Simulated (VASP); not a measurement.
# C in VASP: relaxation of the atoms with PBEsol

Aim: the relaxation of the atoms of C with PBEsol.

Everything below comes from runs of VASP 6.6.1. Logs are shortened: lines on timing, memory, paths and dates and some standing lists are left out, and cuts for length are marked.

## (1) The cell of the first run

The cell holds a slab with vacuum, 14 atoms: a = 2.459 Å, b = 4.612 Å, c = 25.605 Å, α = 90.00°, β = 90.00°, γ = 90.00°.

## (2) Relaxation of the atoms, PBEsol

Input file INCAR:

```
  PREC = Accurate
  ENCUT = 520
  EDIFF = 1E-6
  ISMEAR = 0
  SIGMA = 0.05
  LREAL = False
  LASPH = True
  NELM = 100
  ALGO = Normal
  ISIF = 2
  LWAVE = False
  LCHARG = False
  LDIPOL = True
  IDIPOL = 3
  DIPOL = 0.5 0.5 0.500
  GGA = PS
  IBRION = 2
  NSW = 80
  EDIFFG = -0.02
  KPAR = 2
```

Input file KPOINTS:

```
regular mesh
0
Gamma
  11 6 1
```

Input file POSCAR:

```
C
1.0
    2.4588631394      0.0000000000      0.0000000000
    0.0000000000      4.6116489176      0.0000000000
    0.0000000000      0.0000000000     25.6054634754
C
14
Direct
    0.5000000000      0.3802911686      0.2929062388
    0.0000000000      0.4754210114      0.3146990206
    0.0000000000      0.6655285619      0.3583053623
    0.5000000000      0.7606584047      0.3800981440
    0.5000000000      0.9507659552      0.4237044857
    0.0000000000      0.0458957981      0.4454972675
    0.0000000000      0.2360033486      0.4891036091
    0.5000000000      0.3311331914      0.5108963909
    0.5000000000      0.5212407419      0.5545027325
    0.0000000000      0.6163705847      0.5762955143
    0.0000000000      0.8064781352      0.6199018560
    0.5000000000      0.9016079781      0.6416946377
    0.5000000000      0.0917155286      0.6853009794
    0.0000000000      0.1868453714      0.7070937612
```

Potentials or basis: VASP PAW PBE potentials, release 64 (C).

Launch:

```sh
cat potpaw_PBE.64/C/POTCAR > POTCAR
mpirun -np 2 vasp_std > vasp.out
```

OUTCAR:

```text
PREC = Accurate
   ENCUT = 520
   EDIFF = 1E-6
   ISMEAR = 0
   LREAL = False
   LASPH = True
   NELM = 100
   ISIF = 2
   GGA = PS
   IBRION = 2
   NSW = 80
   EDIFFG = -0.02

 ion  position               nearest neighbor table
   1  0.500  0.380  0.293-   2 1.42   2 1.42
   2  0.000  0.475  0.315-   3 1.42   1 1.42   1 1.42
   3  0.000  0.666  0.358-   2 1.42   4 1.42   4 1.42
   4  0.500  0.761  0.380-   5 1.42   3 1.42   3 1.42
   5  0.500  0.951  0.424-   4 1.42   6 1.42   6 1.42
   6  0.000  0.046  0.445-   7 1.42   5 1.42   5 1.42
   7  0.000  0.236  0.489-   6 1.42   8 1.42   8 1.42
   8  0.500  0.331  0.511-   9 1.42   7 1.42   7 1.42
   9  0.500  0.521  0.555-   8 1.42  10 1.42  10 1.42
  10  0.000  0.616  0.576-  11 1.42   9 1.42   9 1.42
  11  0.000  0.806  0.620-  10 1.42  12 1.42  12 1.42
  12  0.500  0.902  0.642-  13 1.42  11 1.42  11 1.42
  13  0.500  0.092  0.685-  12 1.42  14 1.42  14 1.42
  14  0.000  0.187  0.707-  13 1.42  13 1.42

  LATTYP: Found a simple orthorhombic cell.
 ALAT       =     2.4588631394
 B/A-ratio  =     1.8755207818
 C/A-ratio  =    10.4135374861

  Lattice vectors:

 A1 = (   2.4588631394,   0.0000000000,   0.0000000000)
 A2 = (   0.0000000000,   4.6116489176,   0.0000000000)
 A3 = (   0.0000000000,   0.0000000000,  25.6054634754)

Analysis of symmetry for initial positions (statically):
=====================================================================
 Subroutine PRICEL returns:
 Original cell was already a primitive cell.

 Routine SETGRP: Setting up the symmetry group for a
 simple orthorhombic supercell.

 Subroutine GETGRP returns: Found  4 space group operations
 (whereof  2 operations were pure point group operations)
 out of a pool of  8 trial point group operations.

The static configuration has the point symmetry C_1h.
 The point group associated with its full space group is C_2h.

Analysis of symmetry for dynamics (positions and initial velocities):
=====================================================================
 Subroutine PRICEL returns:
 Original cell was already a primitive cell.

 Routine SETGRP: Setting up the symmetry group for a
 simple orthorhombic supercell.

 Subroutine GETGRP returns: Found  4 space group operations
 (whereof  2 operations were pure point group operations)
 out of a pool of  8 trial point group operations.

The dynamic configuration has the point symmetry C_1h.
 The point group associated with its full space group is C_2h.

 Subroutine INISYM returns: Found  4 space group operations
 (whereof  2 operations are pure point group operations),
 and found     1 'primitive' translations

----------------------------------------------------------------------------------------

                                     Primitive cell

  volume of cell :     290.3509

  direct lattice vectors                    reciprocal lattice vectors
     2.458863139  0.000000000  0.000000000     0.406692013  0.000000000  0.000000000
     0.000000000  4.611648918  0.000000000     0.000000000  0.216842179  0.000000000
     0.000000000  0.000000000 25.605463475     0.000000000  0.000000000  0.039054165

  length of vectors
     2.458863139  4.611648918 25.605463475     0.406692013  0.216842179  0.039054165

  position of ions in fractional coordinates (direct lattice)
     0.500000000  0.380291169  0.292906239
     0.000000000  0.475421011  0.314699021
     0.000000000  0.665528562  0.358305362
     0.500000000  0.760658405  0.380098144
     0.500000000  0.950765955  0.423704486
     0.000000000  0.045895798  0.445497268
     0.000000000  0.236003349  0.489103609
     0.500000000  0.331133191  0.510896391
     0.500000000  0.521240742  0.554502732
     0.000000000  0.616370585  0.576295514
     0.000000000  0.806478135  0.619901856
     0.500000000  0.901607978  0.641694638
     0.500000000  0.091715529  0.685300979
     0.000000000  0.186845371  0.707093761

  ion indices of the primitive-cell ions
   primitive index   ion index
                 1           1
[... 35 lines left out ...]
 Subroutine IBZKPT returns following result:
 ===========================================

 Found     24 irreducible k-points:

 Following reciprocal coordinates:
            Coordinates               Weight
  0.000000  0.000000  0.000000      1.000000
  0.090909  0.000000  0.000000      2.000000
  0.181818  0.000000  0.000000      2.000000
  0.272727  0.000000  0.000000      2.000000
  0.363636  0.000000  0.000000      2.000000
  0.454545  0.000000  0.000000      2.000000
[... 16 lines left out ...]
  0.363636  0.500000  0.000000      2.000000
  0.454545  0.500000  0.000000      2.000000
   k-points           NKPTS =     24   k-points in BZ     NKDIM =     24   number of bands    NBANDS=     36
   number of dos      NEDOS =    301   number of ions     NIONS =     14
   total plane-waves  NPLWV = 124416
   dimension x,y,z NGX =    18 NGY =   36 NGZ =  192
   dimension x,y,z NGXF=    36 NGYF=   72 NGZF=  384
   ions per type =              14
   NGX,Y,Z   is equivalent  to a cutoff of  12.17, 12.98, 12.47 a.u.
   NGXF,Y,Z  is equivalent  to a cutoff of  24.34, 25.96, 24.93 a.u.
 SYSTEM =  unknown system
   PREC   = accura    normal or accurate (medium, high low for compatibility)
   ISTART =      0    job   : 0-new  1-cont  2-samecut
   ICHARG =      2    charge: 1-file 2-atom 10-const
   ISPIN  =      1    spin polarized calculation?
   LNONCOLLINEAR =      F non collinear calculations
   LSORBIT =      F    spin-orbit coupling
   LASPH  =      T    aspherical Exc in radial PAW
   ENCUT  =  520.0 eV  38.22 Ry    6.18 a.u.   4.57  8.57 47.61*2*pi/ulx,y,z
   NELM   =    100;   NELMIN=  2; NELMDL= -5     # of ELM steps
   EDIFF  = 0.1E-05   stopping-criterion for ELM
   LREAL  =      F    real-space projection
   EDIFFG = -.2E-01   stopping-criterion for IOM
   NSW    =     80    number of steps for IOM
   IBRION =      2    ionic relax: 0-MD 1-quasi-New 2-CG
   NFREE  =      1    steps in history (QN), initial steepest desc. (CG)
   ISIF   =      2    stress and relaxation
   ISYM   =      2    0-nonsym 1-usesym 2-fastsym
   POTIM  = 0.5000    time-step for ionic-motion
   TEBEG  =    0.0;   TEEND  =   0.0 temperature during run
   PSTRESS=    0.0 pullay stress
   NELECT =      56.0000    total number of electrons
   NUPDOWN=      -1.0000    fix difference up-down
   EMIN   =  10.00;   EMAX   =-10.00  energy-range for DOS
   EFERMI =   0.00;   METHOD = LEGACY
   ISMEAR =     0;   SIGMA  =   0.05  broadening in eV -4-tet -1-fermi 0-gaus
   EFERMI_NEDOS =   21; number of points for ismear=-14 and -15
   IALGO  =     38    algorithm
   IMIX   =      4    mixing-type and parameters
     AMIX     =   0.40;   BMIX     =  1.00
     AMIX_MAG =   1.60;   BMIX_MAG =  1.00
  volume/ion in A,a.u.               =      20.74       139.96
  Fermi-wavevector in a.u.,A,eV,Ry     =   0.945866  1.787428 12.172630  0.894663
  Thomas-Fermi vector in A             =   2.073809
   LORBIT       =      0    0 simple, 1 ext, 2 COOP (PROOUT), +10 PAW based schemes
   GGA     = PS    functional components
   LHFCALC =     F    Hartree Fock is set to
   AEXX    =    0.0000 exact exchange contribution
   IVDW    =     0    specifies the selected vdW correction
   LEPSILON=     F    determine dielectric tensor
   LRPA    =     F    only Hartree local field effects (RPA)
 conjugate gradient relaxation of ions
 non-spin polarized calculation
 Gauss-broadening in eV      SIGMA  =   0.05
  energy-cutoff  :      520.00
  volume of cell :      290.35
 maximum number of plane-waves:      7903
   NGX =  9   NGY = 17   NGZ = 95

--------------------------------------- Ionic step        1  -------------------------------------------

 number of electron      56.0000012 magnetization

 Free energy of the ion-electron system (eV)
  ---------------------------------------------------
  ext. energy  EPLUGINS =         0.00000000
  ---------------------------------------------------
  free energy    TOTEN  =      -128.01664456 eV

  energy without entropy =     -127.99768284  energy(sigma->0) =     -128.00716370

------------------------ aborting loop because EDIFF is reached ----------------------------------------

  FORCE on cell =-STRESS in cart. coord.  units (eV):
  Direction    XX          YY          ZZ          XY          YZ          ZX
  --------------------------------------------------------------------------------------
  -------------------------------------------------------------------------------------
  Total        1.2521709      0.2209009      0.3790445      0.0000000      0.5991742      0.0000000
  in kB        6.9095689      1.2189471      2.0915949      0.0000000      3.3062862      0.0000000
  external PRESSURE =       3.4067036 kB  Pullay stress =       0.0000000 kB
[... 125 lines left out ...]
  FREE ENERGIE OF THE ION-ELECTRON SYSTEM (eV)
  ---------------------------------------------------
  free  energy   TOTEN  =      -128.2214239970 eV

  energy  without entropy=     -128.2116800531  energy(sigma->0) =     -128.21655203

 dipolmoment           0.000000      0.000000     -0.000000 electrons x Angstroem

[... ionic steps 4 to 39 ...]

--------------------------------------- Ionic step       40  -------------------------------------------

 number of electron      56.0000013 magnetization

------------------------ aborting loop because EDIFF is reached ----------------------------------------
[... 91 lines left out ...]
--------------------------------------- Ionic step       42  -------------------------------------------

 number of electron      56.0000012 magnetization

 dipolmoment           0.000000      0.000000      0.000000 electrons x Angstroem

 Free energy of the ion-electron system (eV)
  ---------------------------------------------------
  ext. energy  EPLUGINS =         0.00000000
  ---------------------------------------------------
  free energy    TOTEN  =      -128.24239935 eV

  energy without entropy =     -128.23359470  energy(sigma->0) =     -128.23799702

 E-fermi :  -1.3179     XC(G=0):  -5.1266

 val. band max:       -1.3252285586   @ k =   0.1818   0.0000   0.0000
 cond. band min:      -1.3175935086   @ k =   0.1818   0.1667   0.0000
 fundamental gap:      0.0076350500
 Fermi energy:        -1.3179224677

 k-point     1 :       0.0000    0.0000    0.0000
  band No.  band energies     occupation
      1     -20.8144      2.00000
      2     -20.4690      2.00000
      3     -19.8606      2.00000
      4     -19.0555      2.00000
      5     -18.0833      2.00000
      6     -16.9609      2.00000
[... 925 lines left out ...]
     35       1.9256      0.00000
     36       2.3900      0.00000

------------------------ aborting loop because EDIFF is reached ----------------------------------------

 vacuum level on the upper side and lower side of the slab       (xc-potential included)        -0.019        -0.019

  FORCE on cell =-STRESS in cart. coord.  units (eV):
  Direction    XX          YY          ZZ          XY          YZ          ZX
  --------------------------------------------------------------------------------------
  -------------------------------------------------------------------------------------
  Total        4.5717782     -0.2897686     -0.3537680      0.0000000     -0.0036069      0.0000000
  in kB       25.2274001     -1.5989642     -1.9521174      0.0000000     -0.0199033      0.0000000
  external PRESSURE =       7.2254395 kB  Pullay stress =       0.0000000 kB
[... 29 lines left out ...]
  FREE ENERGIE OF THE ION-ELECTRON SYSTEM (eV)
  ---------------------------------------------------
  free  energy   TOTEN  =      -128.2423993507 eV

  energy  without entropy=     -128.2335946953  energy(sigma->0) =     -128.23799702

 reached required accuracy - stopping structural energy minimisation

 vacuum level on the upper side and lower side of the slab         4.392         4.392
```

Run time: 24 min. Hardware: 2 MPI ranks of Intel Xeon 6975P-C (Granite Rapids), shared host; peak memory 0.43 GiB.

What came out:

```
Free energy                  : -128.2424 eV
Energy gained by relaxing    : 16.1 meV/atom
Ionic steps                  : 42
Largest force after relaxing : 0.016 eV/Å
Band gap on the k mesh       : zero (bands 28 and 29 overlap by 0.48 eV)
```

Forces on the atoms (eV/Å):
```
C    0.000 -0.004  0.005
C    0.000 -0.004  0.013
C    0.000  0.008  0.004
C    0.000  0.012  0.005
C    0.000 -0.002  0.008
C    0.000 -0.016  0.001
C    0.000 -0.004  0.000
C    0.000  0.004  0.000
C    0.000  0.016 -0.001
C    0.000  0.002 -0.008
C    0.000 -0.012 -0.005
C    0.000 -0.008 -0.004
C    0.000  0.004 -0.013
C    0.000  0.004 -0.005
```

The path:
| step | energy change (eV) | largest force (eV/Å) | pressure (GPa) |
| --- | --- | --- | --- |
| 1 | 0.0000 | 2.7675 | 0.34 |
| 3 | -0.2048 | 0.6560 | 0.71 |
| 5 | -0.1876 | 0.9088 | 1.09 |
| 7 | -0.2170 | 0.4717 | 0.95 |
| 9 | -0.2214 | 0.1968 | 0.93 |
| 11 | -0.2221 | 0.0336 | 0.93 |
| 13 | -0.2222 | 0.0344 | 0.92 |
| 15 | -0.2224 | 0.0866 | 0.89 |
| 17 | -0.2227 | 0.0596 | 0.86 |
| 19 | -0.2231 | 0.0743 | 0.75 |
| 21 | -0.2233 | 0.0466 | 0.75 |
| 23 | -0.2235 | 0.0276 | 0.70 |
| 25 | -0.2236 | 0.0296 | 0.68 |
| 27 | -0.2238 | 0.0485 | 0.67 |
| 29 | -0.2240 | 0.0637 | 0.68 |
| 31 | -0.2241 | 0.0372 | 0.68 |
| 33 | -0.2246 | 0.0448 | 0.68 |
| 35 | -0.2251 | 0.1771 | 0.69 |
| 37 | -0.2254 | 0.0795 | 0.69 |
| 39 | -0.2256 | 0.0580 | 0.70 |
| 41 | -0.2257 | 0.0228 | 0.72 |
| 42 | -0.2258 | 0.0163 | 0.72 |

Final structure:
```yaml
crystal:
  lattice:
    - [2.45886, 0.00000, 0.00000]
    - [0.00000, 4.61165, 0.00000]
    - [0.00000, 0.00000, 25.60546]
  atoms:
    - { symbol: C, position: [0.50000, 0.37354, 0.29579] }
    - { symbol: C, position: [0.00000, 0.46181, 0.31391] }
    - { symbol: C, position: [0.00000, 0.66705, 0.35788] }
    - { symbol: C, position: [0.50000, 0.76299, 0.37890] }
    - { symbol: C, position: [0.50000, 0.95647, 0.42266] }
    - { symbol: C, position: [0.00000, 0.05050, 0.44449] }
    - { symbol: C, position: [0.00000, 0.23739, 0.48894] }
    - { symbol: C, position: [0.50000, 0.32975, 0.51106] }
    - { symbol: C, position: [0.50000, 0.51663, 0.55551] }
    - { symbol: C, position: [0.00000, 0.61067, 0.57734] }
    - { symbol: C, position: [0.00000, 0.80415, 0.62110] }
    - { symbol: C, position: [0.50000, 0.90009, 0.64212] }
    - { symbol: C, position: [0.50000, 0.10533, 0.68609] }
    - { symbol: C, position: [0.00000, 0.19359, 0.70421] }
```

Levels at points of the mesh, in eV from the Fermi level:
```
           k point  band 24  band 25  band 26  band 27  band 28  band 29  band 30  band 31  band 32  band 33
(0.00, 0.00, 0.00)    -3.95    -3.67    -3.33    -3.10     0.08     0.10     2.16     3.84     3.93     4.98
(0.00, 0.50, 0.00)    -3.67    -3.34    -3.28    -2.51     0.16     0.18     2.47     3.81     5.38     6.08
```

Caveat: the PAW data sets were made with another functional, which shifts forces and pressure a little.
